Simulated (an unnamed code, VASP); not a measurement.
**Two plane-wave programs on InSe**

INCAR

```
SYSTEM = InSe
ALGO = Normal ; EDIFF = 1E-6
ENCUT = 500 ; GGA = PS
GGA_COMPAT = .FALSE. ; ISIF = 2
ISMEAR = 0 ; LASPH = .TRUE.
LCHARG = .TRUE. ; LELF = .TRUE.
LREAL = .FALSE. ; LVHAR = .TRUE.
LWAVE = .FALSE. ; NBANDS = 69
NELM = 120 ; PREC = Accurate
SIGMA = 0.03
```

KPOINTS

```
k-points
0
G
  10 10 2
  0 0 0
```

File POSCAR:

```
InSe
1.0
   -1.9999996503     -3.4641010095      0.0000000000
    1.9999996503     -3.4641010095      0.0000000000
    0.0000000000      0.0000000000     24.6500100000
In Se
6 6
Direct
    0.0000000000      0.0000000000      0.7867094282
    0.3333333333      0.3333333333      0.1119291746
    0.6666666667      0.6666666667      0.4493193014
    1.0000000000      1.0000000000      0.9002749449
    0.3333333333      0.3333333333      0.2254946913
    0.6666666667      0.6666666667      0.5628848181
    1.0000000000      1.0000000000      0.3975299169
    0.3333333333      0.3333333333      0.7349200437
    0.6666666667      0.6666666667      0.0601397901
    1.0000000000      1.0000000000      0.6146404635
    0.3333333333      0.3333333333      0.9520305904
    0.6666666667      0.6666666667      0.2772503367
```

Input for the unnamed code:

```yaml
crystal:
  lattice:
    - [-1.9999996503, -3.4641010095, 0.0]
    - [1.9999996503, -3.4641010095, 0.0]
    - [0.0, 0.0, 24.65001]
  atoms:
    - { symbol: In, position: [0.0, 0.0, 0.7867094282] }
    - { symbol: In, position: [0.3333333333, 0.3333333333, 0.1119291746] }
    - { symbol: In, position: [0.6666666667, 0.6666666667, 0.4493193014] }
    - { symbol: In, position: [1.0, 1.0, 0.9002749449] }
    - { symbol: In, position: [0.3333333333, 0.3333333333, 0.2254946913] }
    - { symbol: In, position: [0.6666666667, 0.6666666667, 0.5628848181] }
    - { symbol: Se, position: [1.0, 1.0, 0.3975299169] }
    - { symbol: Se, position: [0.3333333333, 0.3333333333, 0.7349200437] }
    - { symbol: Se, position: [0.6666666667, 0.6666666667, 0.0601397901] }
    - { symbol: Se, position: [1.0, 1.0, 0.6146404635] }
    - { symbol: Se, position: [0.3333333333, 0.3333333333, 0.9520305904] }
    - { symbol: Se, position: [0.6666666667, 0.6666666667, 0.2772503367] }
basis:
  ecutwfc: 420
kpoints:
  mp_grid: { grid: [10, 10, 2] }
hamiltonian:
  xc: pbesol
scf:
  occupations: { method: gaussian, width: 0.03 }
output:
  forces: true
  stress: true
  eigenvalues: true
  write_density: true
  write_potential: true
  elf: true
  volumetric_format: npy
```

Alike in both runs: task single point; functional PBEsol; k mesh 10 × 10 × 2; occupations gaussian, width 0.03 eV; no spin polarisation.

|  | VASP | unnamed code |
| --- | --- | --- |
| version | VASP 6.6.1 | unnamed code |
| potentials or method | VASP PAW PBE potentials, release 64 (In_d, Se) | scalar-relativistic, plane waves, PAW |
| plane-wave cutoff (eV) | 500 | 420 |
| valence electrons in the cell | 114 | 174 |

|  | VASP | unnamed code | unnamed code less VASP |
| --- | --- | --- | --- |
| gap on the k mesh at the Fermi level (eV) | 0.24 | 0.26 | +0.012 |
| least direct gap on the mesh (eV) | 0.24 | 0.26 | +0.012 |
| pressure (GPa) | 0.5 | 0.4 | -0.08 |
| traceless stress, the component that is largest in VASP (GPa) | -0.30 | -0.28 | +0.014 |
| rms of the force components (eV/Å) | 0.080 | 0.073 | -0.0068 |

VASP's potentials were made for PBE, not for PBEsol. Atom by atom the forces differ by 0.011 eV/Å (rms over components). The functional is the same, so the differences come from potentials, cutoffs and numerics. VASP's potentials hold 114 valence electrons a cell and the unnamed code's 174, so a difference there can come from the potentials and not from the codes.

How long it took:

- unnamed code: 32 s of wall time on 2 threads of an Intel Xeon 6975P-C (Granite Rapids), started by `dft run input.yaml --threads 2 --pin off --max-ram 5120MiB --backend cpu --events-out ev --progress --plain --runs-dir out`.

Each run was timed once on a host shared with other jobs, which can slow it. A run may also have computed things that aren't shown. The unnamed code was a development build.
